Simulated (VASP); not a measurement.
# TaC (v.bh) (Fm-3m) in VASP: a series of runs

TaC (v.bh) is run at these levels: PBE; tasks: single point.

All numbers are computed with VASP 6.6.1; they aren't measurements. Logs are shortened: lines on timing, memory, paths and dates and some standing lists are left out, and cuts for length are marked.

## (1) The cell of the first run

It takes space group Fm-3m (No. 225, cubic). Conventional cell: a = 4.476 Å, b = 4.476 Å, c = 4.476 Å, α = 90.00°, β = 90.00°, γ = 90.00°. Ta (site symmetry m-3m) has 6 C at 2.24 Å within 3.0 Å. Within 3.0 Å of C (site symmetry m-3m) lie 6 Ta at 2.24 Å.

## (2) Single point, PBE

Input file INCAR:

```
SYSTEM = TaC
ALGO     = Normal         ! electronic algorithm
EDIFF    = 1E-6           ! SCF threshold, eV
ENCUT    = 600            ! plane-wave cutoff, eV
GGA      = PE             ! functional
GGA_COMPAT= .FALSE.      
ISIF     = 2              ! what is computed and relaxed
ISMEAR   = 0              ! smearing method
LASPH    = .TRUE.         ! aspherical terms in the spheres
LCHARG   = .FALSE.        ! write CHGCAR
LREAL    = .FALSE.        ! projectors in reciprocal space
LWAVE    = .FALSE.        ! write WAVECAR
NBANDS   = 14             ! bands
NELM     = 120            ! most SCF steps
PREC     = Accurate       ! precision mode
SIGMA    = 0.1            ! smearing width, eV
```

Input file KPOINTS:

```
k-points
0
G
  8 8 8
  0 0 0
```

Input file POSCAR:

```
TaC
1.0
    0.0000000000      2.2381560389      2.2381560389
    2.2381560389      0.0000000000      2.2381560389
    2.2381560389      2.2381560389      0.0000000000
Ta C
1 1
Direct
    0.0000000000      0.0000000000      0.0000000000
    0.5000000000      0.5000000000      0.5000000000
```

Potentials or basis: VASP PAW PBE potentials, release 64 (Ta_pv, C).

Command:

```console
cat potpaw_PBE.64/Ta_pv/POTCAR potpaw_PBE.64/C/POTCAR > POTCAR
mpirun -np 1 vasp_std > vasp.out
```

OUTCAR:

```text
SYSTEM = TaC
   EDIFF = 1E-6
   ENCUT = 600
   GGA = PE
   ISIF = 2
   ISMEAR = 0
   LASPH = .TRUE.
   LREAL = .FALSE.
   NELM = 120
   PREC = Accurate

 ion  position               nearest neighbor table
   1  0.000  0.000  0.000-   2 2.24   2 2.24   2 2.24   2 2.24   2 2.24   2 2.24
   2  0.500  0.500  0.500-   1 2.24   1 2.24   1 2.24   1 2.24   1 2.24   1 2.24

  LATTYP: Found a face centered cubic cell.
 ALAT       =     4.4763120778

  Lattice vectors:

 A1 = (   0.0000000000,   2.2381560389,   2.2381560389)
 A2 = (   2.2381560389,   0.0000000000,   2.2381560389)
 A3 = (   2.2381560389,   2.2381560389,   0.0000000000)

Analysis of symmetry for initial positions (statically):
=====================================================================
 Subroutine PRICEL returns:
 Original cell was already a primitive cell.

 Routine SETGRP: Setting up the symmetry group for a
 face centered cubic supercell.

 Subroutine GETGRP returns: Found 48 space group operations
 (whereof 48 operations were pure point group operations)
 out of a pool of 48 trial point group operations.

The static configuration has the point symmetry O_h .

Analysis of symmetry for dynamics (positions and initial velocities):
=====================================================================
 Subroutine PRICEL returns:
 Original cell was already a primitive cell.

 Routine SETGRP: Setting up the symmetry group for a
 face centered cubic supercell.

 Subroutine GETGRP returns: Found 48 space group operations
 (whereof 48 operations were pure point group operations)
 out of a pool of 48 trial point group operations.

The dynamic configuration has the point symmetry O_h .

 Subroutine INISYM returns: Found 48 space group operations
 (whereof 48 operations are pure point group operations),
 and found     1 'primitive' translations

----------------------------------------------------------------------------------------

                                     Primitive cell

  volume of cell :      22.4234

  direct lattice vectors                    reciprocal lattice vectors
     0.000000000  2.238156039  2.238156039    -0.223398186  0.223398186  0.223398186
     2.238156039  0.000000000  2.238156039     0.223398186 -0.223398186  0.223398186
     2.238156039  2.238156039  0.000000000     0.223398186  0.223398186 -0.223398186

  length of vectors
     3.165230625  3.165230625  3.165230625     0.386937009  0.386937009  0.386937009

  position of ions in fractional coordinates (direct lattice)
[... 85 lines left out ...]
   ISIF   =      2    stress and relaxation
   ISYM   =      2    0-nonsym 1-usesym 2-fastsym
   POTIM  = 0.5000    time-step for ionic-motion
   TEBEG  =    0.0;   TEEND  =   0.0 temperature during run
   PSTRESS=    0.0 pullay stress
   NELECT =      15.0000    total number of electrons
   NUPDOWN=      -1.0000    fix difference up-down
   EMIN   =  10.00;   EMAX   =-10.00  energy-range for DOS
   EFERMI =   0.00;   METHOD = LEGACY
   ISMEAR =     0;   SIGMA  =   0.10  broadening in eV -4-tet -1-fermi 0-gaus
   EFERMI_NEDOS =   21; number of points for ismear=-14 and -15
   IALGO  =     38    algorithm
   IMIX   =      4    mixing-type and parameters
     AMIX     =   0.40;   BMIX     =  1.00
     AMIX_MAG =   1.60;   BMIX_MAG =  1.00
  volume/ion in A,a.u.               =      11.21        75.66
  Fermi-wavevector in a.u.,A,eV,Ry     =   1.431764  2.705642 27.891253  2.049949
  Thomas-Fermi vector in A             =   2.551465
   LORBIT       =      0    0 simple, 1 ext, 2 COOP (PROOUT), +10 PAW based schemes
   GGA     = PE    functional components
   LHFCALC =     F    Hartree Fock is set to
   AEXX    =    0.0000 exact exchange contribution
   IVDW    =     0    specifies the selected vdW correction
   LEPSILON=     F    determine dielectric tensor
   LRPA    =     F    only Hartree local field effects (RPA)
 non-spin polarized calculation
 Gauss-broadening in eV      SIGMA  =   0.10
  energy-cutoff  :      600.00
  volume of cell :       22.42
 maximum number of plane-waves:       763
 NGX is ok and might be reduce to    28
   NGX = 13   NGY = 13   NGZ = 13

 number of electron      15.0000001 magnetization

 Free energy of the ion-electron system (eV)
  ---------------------------------------------------
  ext. energy  EPLUGINS =         0.00000000
  ---------------------------------------------------
  free energy    TOTEN  =       -22.20149841 eV

  energy without entropy =      -22.19634931  energy(sigma->0) =      -22.19892386

 E-fermi :   8.4517     XC(G=0): -13.1288

 val. band max:        8.1504098695   @ k =   0.3750   0.1250   0.0000
 cond. band min:       8.5109166818   @ k =  -0.3750   0.3750   0.1250
 fundamental gap:      0.3605068123
 Fermi energy:         8.4516822139

 k-point     1 :       0.0000    0.0000    0.0000
  band No.  band energies     occupation
      1     -26.8673      2.00000
      2     -26.8673      2.00000
      3     -26.8673      2.00000
      4      -6.4647      2.00000
      5       6.9417      2.00000
      6       6.9417      2.00000
      7       6.9417      2.00000
      8       7.7852      2.00000
      9       7.7852      2.00000
     10       7.7852      2.00000
     11       8.8867      0.00000
     12       8.8867      0.00000
     13      14.6622      0.00000
     14      18.2855      0.00000
[... 377 lines left out ...]
      1     -27.4429      2.00000
      2     -27.1161      2.00000
      3     -26.9980      2.00000
      4      -2.8795      2.00000
      5       0.8668      2.00000
      6       3.2088      2.00000
      7       3.4613      2.00000
      8       9.8599      0.00000
      9      10.1142      0.00000
     10      11.7974      0.00000
     11      15.4830      0.00000
     12      15.9453      0.00000
     13      17.7924      0.00000
     14      20.7476      0.00000

 [... further k-points ...]
[... 5 lines left out ...]
  --------------------------------------------------------------------------------------
  -------------------------------------------------------------------------------------
  Total        0.0627744      0.0627744      0.0627744     -0.0000000      0.0000000     -0.0000000
  in kB        4.4853068      4.4853068      4.4853068     -0.0000000      0.0000000     -0.0000000
  external PRESSURE =       4.4853068 kB  Pullay stress =       0.0000000 kB

 VOLUME and BASIS-vectors are now :
 -----------------------------------------------------------------------------
  energy-cutoff  :      600.00
  volume of cell :       22.42
      direct lattice vectors                 reciprocal lattice vectors
     0.000000000  2.238156039  2.238156039    -0.223398186  0.223398186  0.223398186
     2.238156039  0.000000000  2.238156039     0.223398186 -0.223398186  0.223398186
     2.238156039  2.238156039  0.000000000     0.223398186  0.223398186 -0.223398186

 POSITION                                       TOTAL-FORCE (eV/Angst)
 -----------------------------------------------------------------------------------
      0.00000      0.00000      0.00000        -0.000000      0.000000     -0.000000
      2.23816      2.23816      2.23816         0.000000     -0.000000      0.000000
 -----------------------------------------------------------------------------------
    total drift:                                0.000000      0.000000      0.000000

  FREE ENERGIE OF THE ION-ELECTRON SYSTEM (eV)
  ---------------------------------------------------
  free  energy   TOTEN  =       -22.2014984119 eV

  energy  without entropy=      -22.1963493141  energy(sigma->0) =      -22.19892386
```

OSZICAR:

```text
N       E                     dE             d eps       ncg     rms          rms(c)
DAV:   1     0.877664511392E+02    0.87766E+02   -0.84886E+03   812   0.116E+03
DAV:   2    -0.229159893790E+02   -0.11068E+03   -0.10594E+03   992   0.309E+02
DAV:   3    -0.256535559453E+02   -0.27376E+01   -0.27102E+01   986   0.432E+01
DAV:   4    -0.256679181448E+02   -0.14362E-01   -0.14359E-01   890   0.351E+00
DAV:   5    -0.256680012908E+02   -0.83146E-04   -0.83145E-04   976   0.247E-01    0.239E+01
DAV:   6    -0.222582541479E+02    0.34097E+01   -0.78473E+00   934   0.252E+01    0.854E+00
DAV:   7    -0.222312729571E+02    0.26981E-01   -0.46695E-01   986   0.497E+00    0.592E+00
DAV:   8    -0.222089826467E+02    0.22290E-01   -0.11911E-01   962   0.273E+00    0.165E+00
DAV:   9    -0.222014983309E+02    0.74843E-02   -0.15906E-02   890   0.861E-01    0.124E-01
DAV:  10    -0.222015129321E+02   -0.14601E-04   -0.82627E-04  1052   0.312E-01    0.293E-02
DAV:  11    -0.222014997645E+02    0.13168E-04   -0.33308E-05   948   0.606E-02    0.677E-03
DAV:  12    -0.222014987510E+02    0.10134E-05   -0.30409E-06   900   0.155E-02    0.273E-03
DAV:  13    -0.222014984119E+02    0.33913E-06   -0.51167E-08   610   0.204E-03
   1 F= -.22201498E+02 E0= -.22198924E+02  d E =-.514910E-02
```

stdout:

```text
POSCAR found type information on POSCAR TaC
 POSCAR found :  2 types and       2 ions
 scaLAPACK will be used
 LDA part: xc-table for (Slater+PW92), standard interpolation
 POSCAR, INCAR and KPOINTS ok, starting setup
 FFT: planning ... GRIDC
 FFT: planning ... GRID_SOFT
 FFT: planning ... GRID
 WAVECAR not read
 entering main loop
```

Wall time 21 s (1 thread of Intel Xeon 8259CL, shared host); peak memory 0.17 GiB.

Results:

- Free energy: -22.2015 eV
- Pressure: 0.4 GPa

Caveat: spin-orbit coupling is left out, which moves the levels of the heavy elements.

## (3) Single point, PBE

Input file INCAR:

```
SYSTEM = TaC
PREC = Accurate
ENCUT = 600
EDIFF = 1E-6
ISMEAR = 0
SIGMA = 0.1
LREAL = .False.
LASPH = .True.
NELM = 120
ALGO = Normal
ISIF = 2
LWAVE = .False.
LCHARG = .False.
GGA = PE
NBANDS = 14
GGA_COMPAT = .False.
```

Input file KPOINTS:

```
regular mesh
0
Gamma
  16 16 16
  0 0 0
```

Input file POSCAR:

```
TaC
1.0
    0.0000000000      2.2376284818      2.2376284818
    2.2376284818      0.0000000000      2.2376284818
    2.2376284818      2.2376284818      0.0000000000
Ta C
1 1
Direct
    0.0000000000      0.0000000000      0.0000000000
    0.5000000000      0.5000000000      0.5000000000
```

Potentials or basis: VASP PAW PBE potentials, release 64 (Ta_pv, C).

Command:

```console
cat potpaw_PBE.64/Ta_pv/POTCAR potpaw_PBE.64/C/POTCAR > POTCAR
mpirun -np 1 vasp_std > vasp.out
```

It took 1.7 min on 1 thread of Intel Xeon 8259CL, shared host; peak memory 0.2 GiB.

Results (log left out):

```yaml
Free_energy: -22.2088 eV
Pressure: 0.6 GPa
```

Levels at points of the mesh, in eV from the Fermi level:
```csv
k point,band 5,band 6,band 7,band 8,band 9,band 10,band 11,band 12
"(0.00, 0.00, 0.00)",-1.29,-1.29,-1.29,-0.45,-0.45,-0.45,0.66,0.66
"(0.50, 0.00, 0.00)",-8.63,-5.39,-5.39,2.69,2.69,3.65,5.37,9.81
"(0.50, 0.50, 0.00)",-4.60,-4.45,-1.75,-1.75,2.58,4.03,4.03,6.75
```

Caveat: spin-orbit coupling is left out, which moves the levels of the heavy elements.
